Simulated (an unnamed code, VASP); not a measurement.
**Ge2Sb2Te5: VASP beside the unnamed code**

Contents of INCAR:

```
  PREC = Accurate
  ENCUT = 520
  EDIFF = 1E-6
  ISMEAR = 0
  SIGMA = 0.03
  LREAL = False
  LASPH = True
  NELM = 80
  ALGO = Normal
  ISIF = 2
  LWAVE = False
  LCHARG = False
  GGA = PE
  NBANDS = 44
```

Contents of KPOINTS:

```
Automatic mesh
0
Gamma
  9 9 2
```

The input POSCAR:

```
Ge2Sb2Te5
1.0
    4.0650000000      0.0000000000      0.0000000000
   -2.0325000000      3.5203932664      0.0000000000
    0.0000000000      0.0000000000     18.0865499662
Ge Sb Te
2 2 5
Direct
    0.0000000000      0.0000000000      0.3314713560
    0.0000000000      0.0000000000      0.6685286440
    0.3333333333      0.6666666667      0.1121550832
    0.6666666667      0.3333333333      0.8878449168
    0.0000000000      0.0000000000      0.0000000000
    0.3333333333      0.6666666667      0.7913602895
    0.6666666667      0.3333333333      0.2086397105
    0.3333333333      0.6666666667      0.4097504733
    0.6666666667      0.3333333333      0.5902495267
```

Input for the unnamed code:

```yaml
crystal:
  lattice:
    - [4.065, 0.0, 0.0]
    - [-2.0325, 3.5203932664, 0.0]
    - [0.0, 0.0, 18.0865499662]
  atoms:
    - { symbol: Ge, position: [0.0, 0.0, 0.331471356] }
    - { symbol: Ge, position: [0.0, 0.0, 0.668528644] }
    - { symbol: Sb, position: [0.3333333333, 0.6666666667, 0.1121550832] }
    - { symbol: Sb, position: [0.6666666667, 0.3333333333, 0.8878449168] }
    - { symbol: Te, position: [0.0, 0.0, 0.0] }
    - { symbol: Te, position: [0.3333333333, 0.6666666667, 0.7913602895] }
    - { symbol: Te, position: [0.6666666667, 0.3333333333, 0.2086397105] }
    - { symbol: Te, position: [0.3333333333, 0.6666666667, 0.4097504733] }
    - { symbol: Te, position: [0.6666666667, 0.3333333333, 0.5902495267] }
basis:
  ecutwfc: 420
kpoints:
  mp_grid: { grid: [9, 9, 2] }
hamiltonian:
  xc: pbe
  pseudopotentials: { kind: paw, paw: { folder: soft_1 } }
scf:
  occupations: { method: gaussian, width: 0.03 }
output:
  forces: true
  stress: true
  eigenvalues: true
```

Alike in both runs: task single point; functional PBE; k mesh 9 × 9 × 2; occupations gaussian, width 0.03 eV; no spin polarisation.

|  | VASP | unnamed code |
| --- | --- | --- |
| version | VASP 6.6.1 | unnamed code |
| potentials or method | VASP PAW PBE potentials, release 64 (Ge_d, Sb, Te) | scalar-relativistic, plane waves, PAW |
| plane-wave cutoff (eV) | 520 | 420 |
| valence electrons in the cell | 68 | 138 |

```csv
,VASP,unnamed code,unnamed code less VASP
gap on the k mesh at the Fermi level (eV),none,none,-
pressure (GPa),5.5,5.5,-0.02
"traceless stress, the component that is largest in VASP (GPa)",-1.31,-1.32,-0.012
rms of the force components (eV/Å),0.254,0.240,-0.0132
```

Atom by atom the forces differ by 0.014 eV/Å (rms over components). A gap of «none» marks a metal or a gap that the smearing closes. VASP's potentials hold 68 valence electrons a cell and the unnamed code's 138, so a difference there can come from the potentials and not from the codes.

Neither program's run includes spin-orbit coupling.

Time and hardware:

|  | VASP | unnamed code |
| --- | --- | --- |
| wall time | not given | 27 s |
| run on | 1 core | 2 threads |
| processor | AMD EPYC 9R45 (Zen 5) | Arm Neoverse N1 |
| launch command | `mpirun -np 1 vasp_std > vasp.out` | `dft run input.yaml --threads 2 --pin off --max-ram 4096MiB --backend cpu --events-out ev --progress --plain --runs-dir out` |

Each time is that of a single run on a shared host, so it is rough. A run may also have computed things that aren't shown. The unnamed code was a development build. These times show the scale of the cost.
